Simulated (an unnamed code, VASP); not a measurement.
## LiY3 in VASP and in the unnamed code

INCAR

```
PREC = Accurate ; ENCUT = 1000
EDIFF = 1E-6 ; ISMEAR = -1
SIGMA = 0.05 ; LREAL = F
LASPH = T ; NELM = 300
ALGO = All ; ISIF = 2
LWAVE = F ; LCHARG = F
GGA = PE ; NBANDS = 26
GGA_COMPAT = F ; ISEARCH = 1
KPAR = 4
```

KPOINTS

```
regular mesh
0
Gamma
  7 7 7
```

POSCAR

```
LiY3
1.0
   -2.3671900000      2.3671900000      5.3266430000
    2.3671900000     -2.3671900000      5.3266430000
    2.3671900000      2.3671900000     -5.3266430000
Y Li
3 1
Direct
    0.5000000000      0.5000000000      0.0000000000
    0.2500000000      0.7500000000      0.5000000000
    0.7500000000      0.2500000000      0.5000000000
    0.0000000000      0.0000000000      0.0000000000
```

input.yaml

```yaml
crystal:
  lattice:
    - [-2.36719, 2.36719, 5.326643]
    - [2.36719, -2.36719, 5.326643]
    - [2.36719, 2.36719, -5.326643]
  atoms:
    - { symbol: "Y", position: [0.5, 0.5, 0.0] }
    - { symbol: "Y", position: [0.25, 0.75, 0.5] }
    - { symbol: "Y", position: [0.75, 0.25, 0.5] }
    - { symbol: Li, position: [0.0, 0.0, 0.0] }
hamiltonian:
  xc: pbe
  pseudopotentials: { kind: paw }
kpoints:
  mp_grid: { grid: [7, 7, 7] }
  band_path:
    path:
      - [[0.0, 0.0, 0.0], [0.0, 0.0, 0.5], [-0.0987481705, 0.0987481705, 0.5], [-0.2993740852, 0.2993740852, 0.2993740852], [0.0, 0.0, 0.0], [0.5, 0.5, -0.5], [0.2993740852, 0.7006259148, -0.2993740852], [0.0, 0.5, 0.0], [0.25, 0.25, 0.25], [0.5, 0.5, -0.0987481705], [0.5, 0.5, -0.5]]
      - [[0.0, 0.0, 0.5], [0.25, 0.25, 0.25]]
    npoints: 14
scf:
  occupations: { method: fermi_dirac, width: 0.05 }
  n_extra_bands: 10
output:
  forces: true
  stress: true
  eigenvalues: true
  fatbands: false
  write_density: true
  write_potential: true
  elf: true
  volumetric_format: npy
```

Alike in both runs: functional PBE; k mesh 7 × 7 × 7; occupations fermi-dirac, width 0.05 eV; no spin polarisation.

```csv
,VASP,unnamed code
version,VASP 6.6.1,unnamed code
potentials or method,"VASP PAW PBE potentials, release 64 (Y_sv, Li_sv)",unnamed-code PAW
plane-wave cutoff (eV),1000,420
valence electrons in the cell,36,36
task,single point,band structure
```

|  | VASP | unnamed code | unnamed code less VASP |
| --- | --- | --- | --- |
| gap on the k mesh at the Fermi level (eV) | none | none | - |
| pressure (GPa) | 0.0 | 0.0 | +0.08 |
| traceless stress, the component that is largest in VASP (GPa) | -0.11 | -0.08 | +0.026 |

A gap of «none» marks a metal or a gap that the smearing closes.

How long it took:

- unnamed code: 7.4 s of wall time on 2 threads of an Arm Neoverse V2, started by `dft run input.yaml --threads 2 --pin off --max-ram 5632MiB --backend cpu --events-out ev --progress --plain --runs-dir out`.

Each time is that of a single run on a host shared with other jobs, which can slow it. A time includes anything else that the run computed. The unnamed code was a development build.
